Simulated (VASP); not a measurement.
# Ni (Fm-3m) in VASP: a series of runs, part 2 of 2

VASP 6.6.1.

### 4 Single point, LDA

INCAR reads:

```
PREC = Accurate
ENCUT = 600
EDIFF = 1E-6
ISMEAR = 1
SIGMA = 0.03
LREAL = False
LASPH = True
NELM = 120
ALGO = Normal
ISIF = 2
LWAVE = False
LCHARG = False
NBANDS = 11
GGA_COMPAT = False
```

KPOINTS reads:

```
Automatic mesh
0
Gamma
  16 16 16
```

POSCAR reads:

```
Ni
1.0
    0.0000000000      1.7104399105      1.7104399105
    1.7104399105      0.0000000000      1.7104399105
    1.7104399105      1.7104399105      0.0000000000
Ni
1
Direct
    0.0000000000      0.0000000000      0.0000000000
```

Potentials or basis: VASP PAW LDA potentials, release 64 (Ni).

On the command line:

```
$ cat potpaw_LDA.64/Ni/POTCAR > POTCAR
$ mpirun -np 1 vasp_std > vasp.out
```

OUTCAR:

```text
PREC = Accurate
   ENCUT = 600
   EDIFF = 1E-6
   ISMEAR = 1
   LREAL = False
   LASPH = True
   NELM = 120
   ISIF = 2

 ion  position               nearest neighbor table
   1  0.000  0.000  0.000-

  LATTYP: Found a face centered cubic cell.
 ALAT       =     3.4208798210

  Lattice vectors:

 A1 = (   0.0000000000,   1.7104399105,   1.7104399105)
 A2 = (   1.7104399105,   0.0000000000,   1.7104399105)
 A3 = (   1.7104399105,   1.7104399105,   0.0000000000)

Analysis of symmetry for initial positions (statically):
=====================================================================
 Subroutine PRICEL returns:
 Original cell was already a primitive cell.

 Routine SETGRP: Setting up the symmetry group for a
 face centered cubic supercell.

 Subroutine GETGRP returns: Found 48 space group operations
 (whereof 48 operations were pure point group operations)
 out of a pool of 48 trial point group operations.

The static configuration has the point symmetry O_h .

Analysis of symmetry for dynamics (positions and initial velocities):
=====================================================================
 Subroutine PRICEL returns:
[... 160 lines left out ...]
 cond. band min:      10.1333135892   @ k =  -0.4375   0.3125   0.0625
 fundamental gap:      0.0019154635
 Fermi energy:        10.1326149789

 k-point     1 :       0.0000    0.0000    0.0000
  band No.  band energies     occupation
      1       0.7141      2.00000
      2       8.0164      2.00000
      3       8.0164      2.00000
      4       8.0164      2.00000
      5       9.2986      2.00000
      6       9.2986      2.00000
      7      34.7391      0.00000
      8      39.1955      0.00000
      9      39.1955      0.00000
     10      39.1955      0.00000
     11      42.5346      0.00000
[... 309 lines left out ...]
 k-point    24 :      -0.0625    0.0625    0.0000
  band No.  band energies     occupation
      1       1.1451      2.00000
      2       7.8816      2.00000
      3       8.1132      2.00000
      4       8.1326      2.00000
      5       9.1985      2.00000
      6       9.3159      2.00000
      7      33.5995      0.00000
      8      35.5549      0.00000
      9      37.8391      0.00000
     10      39.8062      0.00000
     11      42.5958      0.00000

 [... further k-points ...]
[... 5 lines left out ...]
  --------------------------------------------------------------------------------------
  -------------------------------------------------------------------------------------
  Total       -0.0530505     -0.0530505     -0.0530505     -0.0000000      0.0000000     -0.0000000
  in kB       -8.4927234     -8.4927234     -8.4927234     -0.0000000      0.0000000     -0.0000000
  external PRESSURE =      -8.4927234 kB  Pullay stress =       0.0000000 kB

 VOLUME and BASIS-vectors are now :
 -----------------------------------------------------------------------------
  energy-cutoff  :      600.00
  volume of cell :       10.01
      direct lattice vectors                 reciprocal lattice vectors
     0.000000000  1.710439911  1.710439911    -0.292322459  0.292322459  0.292322459
     1.710439911  0.000000000  1.710439911     0.292322459 -0.292322459  0.292322459
     1.710439911  1.710439911  0.000000000     0.292322459  0.292322459 -0.292322459

 POSITION                                       TOTAL-FORCE (eV/Angst)
 -----------------------------------------------------------------------------------
      0.00000      0.00000      0.00000         0.000000      0.000000      0.000000
 -----------------------------------------------------------------------------------
    total drift:                                0.000000      0.000000      0.000000

  FREE ENERGIE OF THE ION-ELECTRON SYSTEM (eV)
  ---------------------------------------------------
  free  energy   TOTEN  =        -6.5374194722 eV

  energy  without entropy=       -6.5373087152  energy(sigma->0) =       -6.53738255
```

OSZICAR:

```text
N       E                     dE             d eps       ncg     rms          rms(c)
DAV:   1     0.313352644987E+02    0.31335E+02   -0.54628E+03  3254   0.143E+03
DAV:   2    -0.655750952044E+01   -0.37893E+02   -0.36024E+02  3317   0.188E+02
DAV:   3    -0.766271740235E+01   -0.11052E+01   -0.10932E+01  3559   0.367E+01
DAV:   4    -0.767236764791E+01   -0.96502E-02   -0.96471E-02  3643   0.307E+00
DAV:   5    -0.767256325003E+01   -0.19560E-03   -0.19560E-03  3589   0.419E-01    0.109E+01
DAV:   6    -0.687029199259E+01    0.80227E+00   -0.14846E+01  3864   0.562E+01    0.555E+00
DAV:   7    -0.656257816820E+01    0.30771E+00   -0.24726E+00  3841   0.214E+01    0.200E+00
DAV:   8    -0.653963413530E+01    0.22944E-01   -0.32074E-02  4704   0.174E+00    0.528E-01
DAV:   9    -0.653740774919E+01    0.22264E-02   -0.14569E-03  4397   0.293E-01    0.486E-02
DAV:  10    -0.653741694269E+01   -0.91935E-05   -0.21867E-05  3674   0.490E-02    0.240E-02
DAV:  11    -0.653741947544E+01   -0.25328E-05   -0.15085E-06  2451   0.100E-02    0.289E-03
DAV:  12    -0.653741947223E+01    0.32098E-08   -0.14395E-07  1781   0.333E-03
   1 F= -.65374195E+01 E0= -.65373826E+01  d E =-.110757E-03
```

Run time: 13 s. Hardware: 1 thread of Intel Xeon 6975P-C, shared host; peak memory 0.13 GiB.

What came out:

- Free energy: -6.5374 eV
- Pressure: -0.8 GPa
- Band gap on the k mesh: zero (band 5 reaches 10.33 eV, above the bottom of band 6 at 9.25 eV)

Levels at points of the mesh, in eV from the Fermi level:
```
           k point  band 2  band 3  band 4  band 5  band 6  band 7  band 8  band 9
(0.00, 0.00, 0.00)   -2.12   -2.12   -2.12   -0.83   -0.83   24.61   29.06   29.06
(0.50, 0.00, 0.00)   -2.16   -2.16   -0.26   -0.01   -0.01    6.68   23.08   26.24
(0.50, 0.50, 0.00)   -4.19   -0.01    0.19    0.19    2.67   10.34   15.74   15.74
```

Caveat: the run has no spin polarisation. Spin polarisation is off, so any magnetic state and its effect on volume and gap are missing.

### 5 Summary

```csv
smearing,gap on the mesh (eV),pressure (GPa)
methfessel-paxton 0.6 eV,none,-0.5
methfessel-paxton 1 eV,none,-0.8
methfessel-paxton 0.03 eV,none,-0.8
```

Alike in all rows: task single point; level LDA; potentials or basis VASP PAW LDA potentials, release 64 (Ni); no spin polarisation; cell as given; k mesh 16 × 16 × 16; cutoff (eV) 600.

Every run on the cell as given and a fine mesh finds a metal.

Caveats: the run has no spin polarisation.

Total energies depend on the potentials used, so only differences within one code and one set of settings carry meaning.
